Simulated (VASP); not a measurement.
Wanted: the native input for a VASP 6.6.1 run.

```yaml
Task: electric field gradients
Functional: PBE
Potentials_or_basis: VASP PAW PBE potentials, release 64 (As, Si, O)
Cutoff: 520 eV
k_mesh: 3 × 3 × 3
Occupations: fermi-dirac, width 0.01 eV
Spin: collinear spin
Starting_moments: "[1.0, 0.0, 0.0, 0.0, 0.0, 0.0, 0.0, 0.0, 0.0, 0.0, 0.0, 0.0, 0.0, 0.0, 0.0, 0.0, 0.0, 0.0, 0.0, 0.0, 0.0, 0.0, 0.0, 0.0] μB"
Dipole_correction: no
Further_INCAR_settings: LREAL = Auto; ALGO = Normal; EDIFF = 1e-08; NBANDS = 86
```

The structure of Si7AsO16 (a cell with a defect) lies in POSCAR:

```
Si7AsO16
1.0
    0.0000000000      4.9820000000      6.9630000000
    4.9820000000      0.0000000000      6.9630000000
    4.9820000000      4.9820000000      0.0000000000
As Si O
1 7 16
Direct
    0.0000000000      0.0000000000      0.2989700000
    0.5000000000      0.5000000000      0.7989700000
    0.4239700000      0.8260300000      0.3750000000
    0.9239700000      0.3260300000      0.8750000000
    0.2500000000      0.2500000000      0.4510300000
    0.7500000000      0.7500000000      0.9510300000
    0.0760300000      0.6739700000      0.1250000000
    0.5760300000      0.1739700000      0.6250000000
    0.0208550000      0.1572750000      0.0826150000
    0.5208550000      0.6572750000      0.5826150000
    0.3857450000      0.0423850000      0.3541450000
    0.8857450000      0.5423850000      0.8541450000
    0.4072750000      0.2708550000      0.4892550000
    0.9072750000      0.7708550000      0.9892550000
    0.2923850000      0.6357450000      0.9677250000
    0.7923850000      0.1357450000      0.4677250000
    0.1142550000      0.4576150000      0.2822750000
    0.6142550000      0.9576150000      0.7822750000
    0.0927250000      0.2291450000      0.6673850000
    0.5927250000      0.7291450000      0.1673850000
    0.2076150000      0.8642550000      0.3958550000
    0.7076150000      0.3642550000      0.8958550000
    0.4791450000      0.3427250000      0.7607450000
    0.9791450000      0.8427250000      0.2607450000
```

These files were run (other wordings do the same):

INCAR

```
PREC = Accurate
ENCUT = 520
EDIFF = 1E-8
ISMEAR = -1
SIGMA = 0.01
LREAL = Auto
LASPH = True
NELM = 150
ALGO = Normal
ISIF = 2
LWAVE = False
LCHARG = False
ISPIN = 2
MAGMOM = 1 0 0 0 0 0 0 0 0 0 0 0 0 0 0 0 0 0 0 0 0 0 0 0
LORBIT = 11
GGA = PE
LEFG = True
NBANDS = 86
KPAR = 4
```

KPOINTS

```
regular mesh
0
Gamma
  3 3 3
```

Potentials or basis: VASP PAW PBE potentials, release 64 (As, Si, O).

Run with:

```bash
$ cat potpaw_PBE.64/As/POTCAR potpaw_PBE.64/Si/POTCAR potpaw_PBE.64/O/POTCAR > POTCAR
$ mpirun -np 4 vasp_std > vasp.out
```

It gave:

```
Pressure                                              : 14.7 GPa
Largest force                                         : 5.793 eV/Å
Net moment                                            : 0.08 μB per cell
Largest electric field gradient by atom               : As -7.3; Si -2.3, +7.2, +5.3, -3.0 (each value once); O +115.1, +86.4, +86.7, +87.4, +87.7, +115.9 (each value once) V/Å²
Valence electrons inside the program's atomic spheres : As 3.31; Si 1.67; O 5.29, 5.26 (each value once)
```

Caveat: without QUAD_EFG the Cq values of the log hold for a quadrupole moment of 1 mb, not for the nuclei.

Run time: 9.3 min on 4 MPI ranks on Intel(R) Xeon(R) Platinum 8375C CPU @ 2.90GHz (Ice Lake), with other jobs on the host, peak memory 0.9 GiB a rank.
